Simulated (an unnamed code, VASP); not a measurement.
## BeCd4Te: VASP beside the unnamed code

```
Be Cd Te
1.0
     3.80797    0.00000    0.00000
    -1.90398    3.29780    0.00000
     0.00000    0.00000   11.63419
Be Cd Te
1 4 1
Direct
  0.33333 0.66667 0.08479
  0.66667 0.33333 0.24150
  0.00000 0.00000 0.42275
  0.33333 0.66667 0.60094
  0.66667 0.33333 0.77807
  0.00000 0.00000 0.99894
```

Alike in both runs: functional PBE; k mesh 12 × 12 × 4; occupations gaussian, width 0.1 eV; no spin polarisation.

The unnamed code relaxed the structure, and its values are those at the end. VASP's run is a single point on that final structure, the one shown.

|  | VASP | unnamed code |
| --- | --- | --- |
| version | VASP 6.6.1 | unnamed code |
| potentials or method | VASP PAW PBE potentials, release 64 (Be, Cd, Te) | scalar-relativistic, plane waves, PAW |
| plane-wave cutoff (eV) | 600 | 420 |
| valence electrons in the cell | 56 | 98 |

```csv
,VASP,unnamed code,unnamed code less VASP
gap on the k mesh at the Fermi level (eV),none,none,-
pressure (GPa),0.1,0.0,-0.11
rms of the force components (eV/Å),0.007,0.001,-0.0061
```

A gap of «none» marks a metal or a gap that the smearing closes. VASP's potentials hold 56 valence electrons a cell and the unnamed code's 98, so a difference there can come from the potentials and not from the codes.

Neither program's run includes spin-orbit coupling.

How long it took:

- unnamed code: 208 s of wall time on 1 thread of an Intel Xeon 6975P-C (Granite Rapids), started by `dft run input.yaml --threads 1 --pin off --max-ram 2560MiB --backend cpu --events-out ev --progress --plain --runs-dir out`.

Each time is that of a single run on a host shared with other jobs, which can slow it. The unnamed code's time covers its whole relaxation, of 8 steps. The unnamed code was a development build.
